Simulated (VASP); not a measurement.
# TaN (P1) in VASP: single point with PBEsol

Aim: the single point of TaN with PBEsol.

Everything below comes from runs of VASP 6.6.1. Logs are shortened: lines on timing, memory, paths and dates and some standing lists are left out, and cuts for length are marked.

## 1. The cell of the first run

The typed cell holds 2 atoms: a = 2.938 Å, b = 2.937 Å, c = 2.888 Å, α = 89.86°, β = 90.42°, γ = 120.14°.

## 2. Single point, PBEsol, collinear spin (the cell strained at random)

POSCAR

```
TaN
1.0
    2.9382160000     -0.0032400000     -0.0107310000
   -1.4719140000      2.5413980000      0.0036120000
   -0.0105300000     -0.0019860000      2.8880570000
Ta N
1 1
Direct
    0.0000000000      0.0000000000      0.5000000000
    0.6666666667      0.3333333333      0.0000000000
```

INCAR.step1

```
ALGO     = Normal         # electronic algorithm
EDIFF    = 1E-6           # SCF threshold, eV
ENCUT    = 520            # plane-wave cutoff, eV
GGA      = PS             # functional
ISIF     = 2              # what is computed and relaxed
ISMEAR   = 0              # smearing method
ISPIN    = 2              # spin polarisation
LASPH    = True           # aspherical terms in the spheres
LCHARG   = True           # write CHGCAR
LMAXMIX  = 4              # l up to which the mixer works
LREAL    = False          # projectors in reciprocal space
LWAVE    = False          # write WAVECAR
MAGMOM   = 0.5 0          # initial moments
NBANDS   = 19             # bands
NELM     = 150            # most SCF steps
PREC     = Accurate       # precision mode
SIGMA    = 0.02           # smearing width, eV
```

KPOINTS.step1

```
k-points
0
Gamma
  8 8 7
```

INCAR.step2

```
ALGO     = Normal         # electronic algorithm
EDIFF    = 1E-6           # SCF threshold, eV
ENCUT    = 520            # plane-wave cutoff, eV
GGA      = PS             # functional
ICHARG   = 11             # starting density
ISIF     = 2              # what is computed and relaxed
ISMEAR   = -5             # smearing method
ISPIN    = 2              # spin polarisation
LASPH    = True           # aspherical terms in the spheres
LCHARG   = False          # write CHGCAR
LMAXMIX  = 4              # l up to which the mixer works
LORBIT   = 11             # projections on sites
LREAL    = False          # projectors in reciprocal space
LWAVE    = False          # write WAVECAR
MAGMOM   = 0.5 0          # initial moments
NEDOS    = 2001           # points of the DOS
NELM     = 150            # most SCF steps
PREC     = Accurate       # precision mode
SIGMA    = 0.02           # smearing width, eV
```

KPOINTS.step2

```
k-points
0
Gamma
  12 12 11
```

Potentials or basis: VASP PAW PBE potentials, release 64 (Ta_pv, N).

Launch:

```
$ cat potpaw_PBE.64/Ta_pv/POTCAR potpaw_PBE.64/N/POTCAR > POTCAR
$ cp INCAR.step1 INCAR
$ cp KPOINTS.step1 KPOINTS
$ mpirun -np 1 vasp_std > vasp.out
$ cp INCAR.step2 INCAR
$ cp KPOINTS.step2 KPOINTS
$ mpirun -np 1 vasp_std > vasp.out
```

OUTCAR:

```text
EDIFF = 1E-6
   ENCUT = 520
   GGA = PS
   ICHARG = 11
   ISIF = 2
   ISMEAR = -5
   ISPIN = 2
   LASPH = True
   LORBIT = 11
   LREAL = False
   NELM = 150
   PREC = Accurate

 ion  position               nearest neighbor table
   1  0.000  0.000  0.500-   2 2.22   2 2.22   2 2.22   2 2.23   2 2.23   2 2.23
   2  0.667  0.333  0.000-   1 2.22   1 2.22   1 2.22   1 2.23   1 2.23   1 2.23

  LATTYP: Found a triclinic cell.
 ALAT       =     2.9368771960
 B/A-ratio  =     1.7295787232
 C/A-ratio  =     1.4079519698
 COS(alpha) =     0.0006071292
 COS(beta)  =     0.3585294269
 COS(gamma) =     0.8658923679

  Lattice vectors:

 A1 = (   1.4719140000,  -2.5413980000,  -0.0036120000)
 A2 = (   0.0056120000,  -5.0795560000,   0.0035070000)
 A3 = (   2.9487460000,  -0.0012540000,  -2.8987880000)

Analysis of symmetry for initial positions (statically):
=====================================================================
 Subroutine PRICEL returns:
 Original cell was already a primitive cell.

 Routine SETGRP: Setting up the symmetry group for a
 triclinic supercell.

 Subroutine GETGRP returns: Found  1 space group operations
 (whereof  1 operations were pure point group operations)
 out of a pool of  2 trial point group operations.

The static configuration has the point symmetry C_1 .

Analysis of symmetry for dynamics (positions and initial velocities):
=====================================================================
 Subroutine PRICEL returns:
 Original cell was already a primitive cell.

 Routine SETGRP: Setting up the symmetry group for a
 triclinic supercell.

 Subroutine GETGRP returns: Found  1 space group operations
 (whereof  1 operations were pure point group operations)
 out of a pool of  2 trial point group operations.

The dynamic configuration has the point symmetry C_1 .

Analysis of structural, dynamic, and magnetic symmetry:
=====================================================================
 Subroutine PRICEL returns:
 Original cell was already a primitive cell.

 Routine SETGRP: Setting up the symmetry group for a
 triclinic supercell.

 Subroutine GETGRP returns: Found  1 space group operations
 (whereof  1 operations were pure point group operations)
 out of a pool of  2 trial point group operations.

The overall configuration has the point symmetry C_1 .

 Subroutine INISYM returns: Found  1 space group operations
 (whereof  1 operations are pure point group operations),
 and found     1 'primitive' translations

[... 131 lines left out ...]
 maximum number of plane-waves:       605
 NGX is ok and might be reduce to    24

 number of electron      16.0000001 magnetization      -0.0000183

 Free energy of the ion-electron system (eV)
  ---------------------------------------------------
  ext. energy  EPLUGINS =         0.00000000
  ---------------------------------------------------
  free energy    TOTEN  =       -23.80126003 eV

  energy without entropy =      -23.80126003  energy(sigma->0) =      -23.80126003

 E-fermi :   8.0756     XC(G=0): -13.5056

 val. band max:        8.2422690028   @ k =   0.3333   0.3333   0.0000
 cond. band min:       8.0315832723   @ k =   0.0000  -0.0000   0.4545
 fundamental gap:     -0.2106857305
 Fermi energy:         8.0756311576

 spin component 1

 k-point     1 :       0.0000    0.0000    0.0000
  band No.  band energies     occupation
      1     -26.6972      1.00000
      2     -26.4190      1.00000
      3     -26.4126      1.00000
      4      -9.6433      1.00000
      5       3.5306      1.00000
      6       3.5674      1.00000
      7       3.8589      1.00000
      8       5.1649      1.00000
      9      10.3238      0.00000
     10      11.6486      0.00000
     11      11.6859      0.00000
     12      12.0693      0.00000
[... 333 lines left out ...]
      1     -27.3374      1.00000
      2     -26.7956      1.00000
      3     -26.5508      1.00000
      4      -7.2833      1.00000
      5       0.1825      1.00000
      6       2.9840      1.00000
      7       3.4488      1.00000
      8       6.3769      1.00000
      9       9.9521      0.00000
     10      10.1587      0.00000
     11      12.5958      0.00000
     12      14.6451      0.00000

 [... further k-points ...]

 spin component 2

 k-point     1 :       0.0000    0.0000    0.0000
  band No.  band energies     occupation
      1     -26.6972      1.00000
      2     -26.4190      1.00000
      3     -26.4125      1.00000
      4      -9.6433      1.00000
      5       3.5306      1.00000
      6       3.5674      1.00000
      7       3.8589      1.00000
      8       5.1649      1.00000
      9      10.3238      0.00000
     10      11.6486      0.00000
     11      11.6859      0.00000
     12      12.0699      0.00000
[... 333 lines left out ...]
      1     -27.3374      1.00000
      2     -26.7956      1.00000
      3     -26.5508      1.00000
      4      -7.2833      1.00000
      5       0.1825      1.00000
      6       2.9840      1.00000
      7       3.4488      1.00000
      8       6.3769      1.00000
      9       9.9521      0.00000
     10      10.1587      0.00000
     11      12.5957      0.00000
     12      14.6451      0.00000

 [... further k-points ...]
[... 5 lines left out ...]
  --------------------------------------------------------------------------------------
  -------------------------------------------------------------------------------------
  Total       -0.4814738     -0.4203881     -0.7620766      0.0381475      0.0466067      0.2401676
  in kB      -35.7935276    -31.2523246    -56.6539872      2.8359456      3.4648136     17.8544428
  external PRESSURE =     -41.2332798 kB  Pullay stress =       0.0000000 kB

 VOLUME and BASIS-vectors are now :
 -----------------------------------------------------------------------------
  energy-cutoff  :      520.00
  volume of cell :       21.55
      direct lattice vectors                 reciprocal lattice vectors
     2.938216000 -0.003240000 -0.010731000     0.340565109  0.197244815  0.001377355
    -1.471914000  2.541398000  0.003612000     0.000435171  0.393735869  0.000272343
    -0.010530000 -0.001986000  2.888057000     0.001264875  0.000240459  0.346258331

 POSITION                                       TOTAL-FORCE (eV/Angst)
 -----------------------------------------------------------------------------------
     -0.00526     -0.00099      1.44403        -0.005137      0.002690     -0.000933
      1.46817      0.84497     -0.00595         0.005137     -0.002690      0.000933
 -----------------------------------------------------------------------------------
    total drift:                               -0.000072      0.000075      0.000015

  FREE ENERGIE OF THE ION-ELECTRON SYSTEM (eV)
  ---------------------------------------------------
  free  energy   TOTEN  =       -23.8012600301 eV

  energy  without entropy=      -23.8012600301  energy(sigma->0) =      -23.80126003

 total charge

# of ion       s       p       d       tot
------------------------------------------
    1        0.305   6.267   2.436   9.007
    2        1.221   2.492   0.000   3.713
--------------------------------------------------
tot          1.526   8.759   2.436  12.721

 magnetization (x)

# of ion       s       p       d       tot
------------------------------------------
    1        0.000   0.000  -0.000  -0.000
    2        0.000  -0.000   0.000  -0.000
--------------------------------------------------
tot          0.000  -0.000  -0.000  -0.000
```

OSZICAR.step1:

```text
N       E                     dE             d eps       ncg     rms          rms(c)
DAV:   1     0.103251126496E+03    0.10325E+03   -0.80117E+03 17224   0.853E+02
DAV:   2    -0.226022649957E+02   -0.12585E+03   -0.11844E+03 19481   0.272E+02
DAV:   3    -0.260992978147E+02   -0.34970E+01   -0.34591E+01 20432   0.424E+01
DAV:   4    -0.261106059200E+02   -0.11308E-01   -0.11306E-01 19047   0.259E+00
DAV:   5    -0.261106306016E+02   -0.24682E-04   -0.24681E-04 19087   0.121E-01    0.239E+01
DAV:   6    -0.239369939883E+02    0.21736E+01   -0.18718E+00 19312   0.177E+01    0.103E+01
DAV:   7    -0.238385013773E+02    0.98493E-01   -0.30683E-01 17719   0.456E+00    0.702E+00
DAV:   8    -0.238055116846E+02    0.32990E-01   -0.91827E-02 18406   0.254E+00    0.132E+00
DAV:   9    -0.238010722496E+02    0.44394E-02   -0.41614E-03 18520   0.537E-01    0.251E-01
DAV:  10    -0.238006290439E+02    0.44321E-03   -0.67400E-04 18793   0.214E-01    0.191E-01
DAV:  11    -0.238005767013E+02    0.52343E-04   -0.73694E-05 18433   0.901E-02    0.316E-02
DAV:  12    -0.238005639175E+02    0.12784E-04   -0.72684E-06 18556   0.291E-02    0.199E-02
DAV:  13    -0.238005567920E+02    0.71254E-05   -0.59426E-07 10320   0.894E-03    0.106E-02
DAV:  14    -0.238005561880E+02    0.60409E-06   -0.20114E-07  8921   0.389E-03
   1 F= -.23800556E+02 E0= -.23800556E+02  d E =-.219332E-13  mag=    -0.0000
```

It took 3.3 min on 1 thread of Intel Xeon Platinum 8559C (Emerald Rapids), shared host; peak memory 0.44 GiB.

Results:

```yaml
Net_moment: 0.00 μB per cell
Valence_electrons_inside_the_program's_atomic_spheres: Ta 9.01; N 3.71
```

Caveat: the cell differs from its parent crystal (the cell strained at random); the PAW data sets were made with another functional, which shifts forces and pressure a little; spin-orbit coupling is left out, which moves the levels of the heavy elements.
